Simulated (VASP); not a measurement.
# Si16HC16 (a cell with a defect) in VASP: single point with PBE

Aim: the single point of Si16HC16 (a cell with a defect) with PBE.

Program: VASP 6.6.1. These are calculated values, not measurements. Logs are shortened: lines on timing, memory, paths and dates and some standing lists are left out, and cuts for length are marked.

## (1) The cell of the first run

The cell holds a defect, 33 atoms: a = 6.188 Å, b = 6.188 Å, c = 10.129 Å, α = 90.00°, β = 90.00°, γ = 120.00°.

## (2) Single point, PBE

INCAR reads:

```
SYSTEM = Si16HC16
PREC = Accurate
ENCUT = 520
EDIFF = 1E-6
ISMEAR = -1
SIGMA = 0.01
LREAL = Auto
LASPH = .TRUE.
NELM = 120
ALGO = Normal
ISIF = 2
LWAVE = .FALSE.
LCHARG = .FALSE.
GGA = PE
NELECT = 130.0
NBANDS = 86
GGA_COMPAT = .FALSE.
```

KPOINTS reads:

```
Automatic mesh
0
Gamma
  1 1 1
  0.25 0.25 0.25
```

POSCAR reads:

```
Si16HC16
1.0
    6.1882622200      0.0000000600      0.0000000000
   -3.0941311600      5.3591922600      0.0000000000
    0.0000000000      0.0000000000     10.1293014700
Si C H
16 16 1
Direct
    0.3342876299      0.1656117463      0.9405393355
    0.1656478477      0.3336801479      0.4359781782
   -0.0007211189     -0.0011374156      0.6869310260
    0.0011639440     -0.0004042166      0.1876150950
    0.3498585130      0.6735396607      0.9347918925
    0.1649332121      0.8320177371      0.4360475636
    0.0006111890      0.4996299715      0.6850419541
   -0.0004200903      0.4985176583      0.1804033322
    0.8225794035      0.1410339060      0.9334062420
    0.6669641153      0.3344345545      0.4361415317
    0.5001458515      0.0003465011      0.6864756696
    0.4976254946      0.0006532576      0.1876553724
    0.8302224996      0.6695241715      0.9360225176
    0.6656468315      0.8339483235      0.4369024896
    0.5009836044      0.5008600515      0.6872923517
    0.4992614752      0.4986984783      0.1873379707
    0.3339416899      0.1662901763      0.7503142730
    0.1652963753      0.3343830749      0.2500778780
    0.0005515976     -0.0004779620      0.4997181664
    0.0082493334     -0.0002245795      0.0054238345
    0.3311628646      0.6655851648      0.7459660059
    0.1635246833      0.8311777082      0.2505361358
    0.0000523719      0.4989378374      0.4986034017
    0.0001881271      0.4948459086     -0.0042162492
    0.8362847007      0.1695529846      0.7448005397
    0.6671257527      0.3351012319      0.2503343423
    0.4992240108      0.0002666609      0.4993570029
    0.4955160320      0.0028069375      0.0047361693
    0.8359587102      0.6635340775      0.7471107516
    0.6649291606      0.8343612726      0.2501655628
    0.4998472046      0.4994398005      0.4998756655
    0.4980694557      0.4935374678      0.0042942979
   -0.3299668117     -0.1610695642      0.8728754598
```

Potentials or basis: VASP PAW PBE potentials, release 64 (Si, C, H).

Started as:

```
$ cat potpaw_PBE.64/Si/POTCAR potpaw_PBE.64/C/POTCAR potpaw_PBE.64/H/POTCAR > POTCAR
$ mpirun -np 1 vasp_std > vasp.out
```

OUTCAR:

```text
SYSTEM = Si16HC16
   PREC = Accurate
   ENCUT = 520
   EDIFF = 1E-6
   ISMEAR = -1
   LREAL = Auto
   LASPH = .TRUE.
   NELM = 120
   ISIF = 2
   GGA = PE
   NELECT = 130.0

 ion  position               nearest neighbor table
   1  0.334  0.166  0.941-  28 1.85  20 1.87  32 1.87  17 1.93  12 3.06  16 3.07   4 3.07   9 3.09
                            13 3.09   5 3.09  13 3.10   5 3.10   9 3.10  11 3.13  15 3.13   3 3.13
   2  0.166  0.334  0.436-  18 1.88  23 1.88  19 1.90  31 1.90   7 3.08   6 3.09   4 3.09  10 3.09
                            16 3.09  14 3.09  14 3.09  10 3.10   6 3.10   3 3.11  15 3.12   8 3.14
   3  0.999  0.999  0.687-  25 1.88  19 1.90  29 1.90  17 1.90   9 3.03  13 3.08  15 3.08  11 3.09
                             7 3.09   7 3.09  11 3.09  14 3.10   6 3.10  15 3.11   2 3.11   1 3.13
   4  0.001  1.000  0.188-  20 1.85  22 1.88  18 1.90  30 1.91  12 3.07   1 3.07   6 3.08  16 3.09
                             2 3.09   8 3.09   9 3.10   8 3.10  14 3.10  13 3.10  16 3.10  12 3.12
   5  0.350  0.674  0.935-  33 1.83  32 1.90  28 1.91  21 1.92  24 1.97   9 2.91  13 2.99  15 3.05
                            11 3.07  16 3.09   1 3.09   1 3.10  12 3.11   8 3.12   7 3.15
   6  0.165  0.832  0.436-  22 1.88  19 1.89  23 1.89  27 1.90   4 3.08  10 3.08  12 3.08   2 3.09
                             7 3.09  14 3.09  14 3.10   2 3.10   3 3.10  10 3.11  11 3.11   8 3.15
   7  0.001  0.500  0.685-  25 1.87  29 1.87  21 1.88  23 1.89   2 3.08   6 3.09  10 3.09  15 3.09
                            11 3.09   3 3.09   3 3.09  11 3.09  15 3.10  13 3.13   5 3.15
   8  1.000  0.499  0.180-  24 1.87  18 1.90  26 1.92  22 1.92  13 3.07  16 3.09   4 3.09  12 3.09
                            12 3.10   4 3.10  16 3.10   5 3.12   2 3.14  10 3.14   6 3.15
   9  0.823  0.141  0.933-  33 1.73  28 1.90  20 1.90  25 1.92  24 2.00   5 2.91  13 2.94   3 3.03
                            11 3.04   1 3.09   4 3.10   1 3.10  12 3.11
  10  0.667  0.334  0.436-  26 1.88  31 1.89  23 1.89  27 1.90   6 3.08  16 3.08  12 3.09   2 3.09
                             7 3.09  14 3.09  14 3.10   2 3.10  11 3.10  15 3.11   6 3.11   8 3.14
  11  0.500  0.000  0.686-  21 1.89  17 1.89  27 1.90  25 1.90   9 3.04   5 3.07  14 3.09   3 3.09
                             7 3.09  15 3.09  15 3.09   3 3.09   7 3.09  10 3.10   6 3.11   1 3.13
  12  0.498  0.001  0.188-  28 1.85  30 1.90  22 1.90  26 1.90   1 3.06   4 3.07  16 3.08   6 3.08
                            10 3.09   8 3.09   8 3.10  14 3.10   5 3.11  16 3.11   9 3.11   4 3.12
  13  0.830  0.670  0.936-  33 1.88  20 1.91  32 1.91  29 1.91  24 1.94   9 2.94   5 2.99   8 3.07
                            15 3.08   3 3.08   1 3.09   1 3.10   4 3.10  16 3.10   7 3.13
  14  0.666  0.834  0.437-  30 1.89  27 1.89  31 1.90  19 1.90  11 3.09   6 3.09  10 3.09   2 3.09
                             2 3.09  10 3.10   6 3.10  12 3.10   4 3.10   3 3.10  16 3.10  15 3.10
  15  0.501  0.501  0.687-  21 1.89  29 1.89  31 1.90  17 1.90   5 3.05  13 3.08   3 3.08   7 3.09
                            11 3.09  11 3.09   7 3.10  14 3.10   3 3.11  10 3.11   2 3.12   1 3.13
  16  0.499  0.499  0.187-  32 1.85  26 1.89  18 1.90  30 1.91   1 3.07  12 3.08  10 3.08   4 3.09
                             2 3.09   8 3.09   5 3.09   8 3.10  14 3.10   4 3.10  13 3.10  12 3.11
  17  0.334  0.166  0.750-  11 1.89  15 1.90   3 1.90   1 1.93
  18  0.165  0.334  0.250-   2 1.88  16 1.90   4 1.90   8 1.90
  19  0.001  1.000  0.500-   6 1.89   3 1.90   2 1.90  14 1.90
  20  0.008  1.000  0.005-   4 1.85   1 1.87   9 1.90  13 1.91
  21  0.331  0.666  0.746-   7 1.88  15 1.89  11 1.89   5 1.92
  22  0.164  0.831  0.251-   6 1.88   4 1.88  12 1.90   8 1.92
[... 8 lines left out ...]
  31  0.500  0.499  0.500-  10 1.89  15 1.90  14 1.90   2 1.90
  32  0.498  0.494  0.004-  16 1.85   1 1.87   5 1.90  13 1.91
  33  0.670  0.839  0.873-   9 1.73   5 1.83  13 1.88

  LATTYP: Found a hexagonal cell.
 ALAT       =     6.1882622200
 C/A-ratio  =     1.6368571838

  Lattice vectors:

 A1 = (   6.1882622200,   0.0000000600,   0.0000000000)
 A2 = (  -3.0941311600,   5.3591922600,   0.0000000000)
 A3 = (   0.0000000000,   0.0000000000,  10.1293014700)

Analysis of symmetry for initial positions (statically):
=====================================================================
 Subroutine PRICEL returns:
 Original cell was already a primitive cell.

 Routine SETGRP: Setting up the symmetry group for a
 hexagonal supercell.

 Subroutine GETGRP returns: Found  1 space group operations
 (whereof  1 operations were pure point group operations)
 out of a pool of 24 trial point group operations.

The static configuration has the point symmetry C_1 .

Analysis of symmetry for dynamics (positions and initial velocities):
=====================================================================
 Subroutine PRICEL returns:
 Original cell was already a primitive cell.

 Routine SETGRP: Setting up the symmetry group for a
 hexagonal supercell.

 Subroutine GETGRP returns: Found  1 space group operations
 (whereof  1 operations were pure point group operations)
 out of a pool of 24 trial point group operations.

The dynamic configuration has the point symmetry C_1 .

 Subroutine INISYM returns: Found  1 space group operations
 (whereof  1 operations are pure point group operations),
 and found     1 'primitive' translations

----------------------------------------------------------------------------------------

                                     Primitive cell

  volume of cell :     335.9290

  direct lattice vectors                    reciprocal lattice vectors
[... 89 lines left out ...]
     0.161596254  0.093297643  0.000000000     1.000000000  0.000000000  0.000000000
    -0.000000002  0.186595283  0.000000000     0.000000000  1.000000000  0.000000000
     0.000000000  0.000000000  0.098723491     0.000000000  0.000000000  1.000000000

  Length of vectors
     0.186595283  0.186595283  0.098723491

  Shift w.r.t. Gamma in fractional coordinates (k-lattice)
     0.250000000  0.250000000  0.250000000

 Subroutine IBZKPT returns following result:
 ===========================================

 Found      6 irreducible k-points:

 Following reciprocal coordinates:
            Coordinates               Weight
  0.250000  0.250000  0.250000      2.000000
 -0.250000  0.500000  0.250000      2.000000
  0.500000  0.250000  0.250000      2.000000
 -0.250000 -0.250000  0.250000      2.000000
  0.250000  0.500000  0.250000      2.000000
  0.500000 -0.250000  0.250000      2.000000
   k-points           NKPTS =      6   k-points in BZ     NKDIM =      6   number of bands    NBANDS=     86
   number of dos      NEDOS =    301   number of ions     NIONS =     33
   total plane-waves  NPLWV = 184320
   dimension x,y,z NGX =    48 NGY =   48 NGZ =   80
   dimension x,y,z NGXF=    96 NGYF=   96 NGZF=  160
   ions per type =              16  16   1
   NGX,Y,Z   is equivalent  to a cutoff of  12.90, 12.90, 13.13 a.u.
   NGXF,Y,Z  is equivalent  to a cutoff of  25.79, 25.79, 26.26 a.u.
 SYSTEM =  Si16HC16
   PREC   = accura    normal or accurate (medium, high low for compatibility)
   ISTART =      0    job   : 0-new  1-cont  2-samecut
   ICHARG =      2    charge: 1-file 2-atom 10-const
   ISPIN  =      1    spin polarized calculation?
   LNONCOLLINEAR =      F non collinear calculations
   LSORBIT =      F    spin-orbit coupling
   LASPH  =      T    aspherical Exc in radial PAW
   ENCUT  =  520.0 eV  38.22 Ry    6.18 a.u.  11.51 11.51 18.83*2*pi/ulx,y,z
   NELM   =    120;   NELMIN=  2; NELMDL= -5     # of ELM steps
   EDIFF  = 0.1E-05   stopping-criterion for ELM
   LREAL  =      T    real-space projection
   EDIFFG = 0.1E-04   stopping-criterion for IOM
   NSW    =      0    number of steps for IOM
   IBRION =     -1    ionic relax: 0-MD 1-quasi-New 2-CG
   NFREE  =      0    steps in history (QN), initial steepest desc. (CG)
   ISIF   =      2    stress and relaxation
   ISYM   =      2    0-nonsym 1-usesym 2-fastsym
   POTIM  = 0.5000    time-step for ionic-motion
   TEBEG  =    0.0;   TEEND  =   0.0 temperature during run
   PSTRESS=    0.0 pullay stress
   NELECT =     130.0000    total number of electrons
   NUPDOWN=      -1.0000    fix difference up-down
   EMIN   =  10.00;   EMAX   =-10.00  energy-range for DOS
   EFERMI =   0.00;   METHOD = LEGACY
   ISMEAR =    -1;   SIGMA  =   0.01  broadening in eV -4-tet -1-fermi 0-gaus
   EFERMI_NEDOS =   21; number of points for ismear=-14 and -15
   IALGO  =     38    algorithm
   IMIX   =      4    mixing-type and parameters
     AMIX     =   0.40;   BMIX     =  1.00
     AMIX_MAG =   1.60;   BMIX_MAG =  1.00
  volume/ion in A,a.u.               =      10.18        68.70
  Fermi-wavevector in a.u.,A,eV,Ry     =   1.192999  2.254441 19.364448  1.423247
  Thomas-Fermi vector in A             =   2.329024
   LORBIT       =      0    0 simple, 1 ext, 2 COOP (PROOUT), +10 PAW based schemes
   GGA     = PE    functional components
   LHFCALC =     F    Hartree Fock is set to
   AEXX    =    0.0000 exact exchange contribution
   IVDW    =     0    specifies the selected vdW correction
   LEPSILON=     F    determine dielectric tensor
   LRPA    =     F    only Hartree local field effects (RPA)
 non-spin polarized calculation
  energy-cutoff  :      520.00
  volume of cell :      335.93
 maximum number of plane-waves:      9026
 NGX is ok and might be reduce to    48

 number of electron     130.0000002 magnetization

 Free energy of the ion-electron system (eV)
  ---------------------------------------------------
  ext. energy  EPLUGINS =         0.00000000
  ---------------------------------------------------
  free energy    TOTEN  =      -238.49510951 eV

  energy without entropy =     -238.49510951  energy(sigma->0) =     -238.49510951

 E-fermi :   9.1817     XC(G=0): -11.3831

 val. band max:        8.8971931618   @ k =   0.5000  -0.2500   0.2500
 cond. band min:      11.4661558265   @ k =   0.5000   0.2500   0.2500
 fundamental gap:      2.5689626647
 Fermi energy:         9.1816782463

 k-point     1 :       0.2500    0.2500    0.2500
  band No.  band energies     occupation
      1      -6.6135      2.00000
      2      -6.0073      2.00000
      3      -5.6325      2.00000
      4      -5.5566      2.00000
      5      -5.0733      2.00000
      6      -4.9577      2.00000
[... 469 lines left out ...]
     76      13.5805      0.00000
     77      13.5936      0.00000
 [bands above 77 left out]

------------------------ aborting loop because EDIFF is reached ----------------------------------------

  FORCE on cell =-STRESS in cart. coord.  units (eV):
  Direction    XX          YY          ZZ          XY          YZ          ZX
  --------------------------------------------------------------------------------------
  -------------------------------------------------------------------------------------
  Total        7.1238489      5.3706498     23.9942083     -1.1672721     -0.4206818      0.1679949
  in kB       33.9764294     25.6147351    114.4377899     -5.5671784     -2.0063964      0.8012334
  external PRESSURE =      58.0096515 kB  Pullay stress =       0.0000000 kB

 VOLUME and BASIS-vectors are now :
 -----------------------------------------------------------------------------
  energy-cutoff  :      520.00
  volume of cell :      335.93
      direct lattice vectors                 reciprocal lattice vectors
     6.188262220  0.000000060  0.000000000     0.161596254  0.093297643  0.000000000
    -3.094131160  5.359192260  0.000000000    -0.000000002  0.186595283  0.000000000
     0.000000000  0.000000000 10.129301470     0.000000000  0.000000000  0.098723491

 POSITION                                       TOTAL-FORCE (eV/Angst)
 -----------------------------------------------------------------------------------
      1.55624      0.88755      9.52701        -0.115954      0.087488     -0.005734
     -0.00738      1.78826      4.41615         0.115989     -0.054904      0.014581
      3.09319      5.35310      6.95813         0.113747     -0.025737     -0.012885
     -3.08568      5.35703      1.90041        -0.142651      0.118050      0.040927
      0.08100      3.60963      9.46879        -0.090842      0.035066     -0.020183
     -1.55372      4.45894      4.41686         0.104741     -0.055832      0.004375
[... 25 lines left out ...]
      1.55511      2.64496      0.04350         0.100620     -0.070679     -0.035235
      1.55058      4.49599      8.84162        -0.026251     -0.106635     -0.008324
 -----------------------------------------------------------------------------------
    total drift:                               -0.005846      0.025032      0.032031

  FREE ENERGIE OF THE ION-ELECTRON SYSTEM (eV)
  ---------------------------------------------------
  free  energy   TOTEN  =      -238.4951095060 eV

  energy  without entropy=     -238.4951095060  energy(sigma->0) =     -238.49510951
```

Run time: 5.2 min. Hardware: 1 thread of Intel Xeon (Emerald Rapids), shared host; peak memory 0.47 GiB.

Results:

```
Free energy   : -238.4951 eV
Largest force : 0.213 eV/Å
```

Forces in eV/Å, atoms in the order of the input:
```
Si  -0.116  0.087 -0.006
Si   0.116 -0.055  0.015
Si   0.114 -0.026 -0.013
Si  -0.143  0.118  0.041
Si  -0.091  0.035 -0.020
Si   0.105 -0.056  0.004
Si   0.090 -0.034 -0.015
Si  -0.090  0.038  0.007
Si  -0.040  0.108  0.016
Si   0.087 -0.059 -0.018
Si   0.136 -0.041  0.004
Si  -0.068  0.075 -0.047
Si  -0.143  0.034 -0.005
Si   0.121 -0.065 -0.010
Si   0.029 -0.058 -0.005
Si  -0.113  0.049 -0.003
C   -0.102  0.047 -0.004
C    0.109 -0.113  0.035
C   -0.102  0.046 -0.028
C   -0.002  0.046 -0.118
C   -0.056 -0.038  0.034
C    0.200 -0.068 -0.024
C   -0.139  0.126  0.020
C    0.051  0.001  0.015
C   -0.128  0.085  0.072
C    0.130 -0.117 -0.011
C   -0.100  0.043  0.007
C    0.075 -0.085  0.146
C   -0.097  0.102 -0.057
C    0.172 -0.085  0.012
C   -0.080  0.037  0.000
C    0.101 -0.071 -0.035
H   -0.026 -0.107 -0.008
```

Caveat: the k points lie up to 0.59 Å⁻¹ apart; the cell carries a net charge on a neutralising background, which shifts energy and pressure; the cell is charged against a uniform background, so pressure and absolute levels hang on convention.
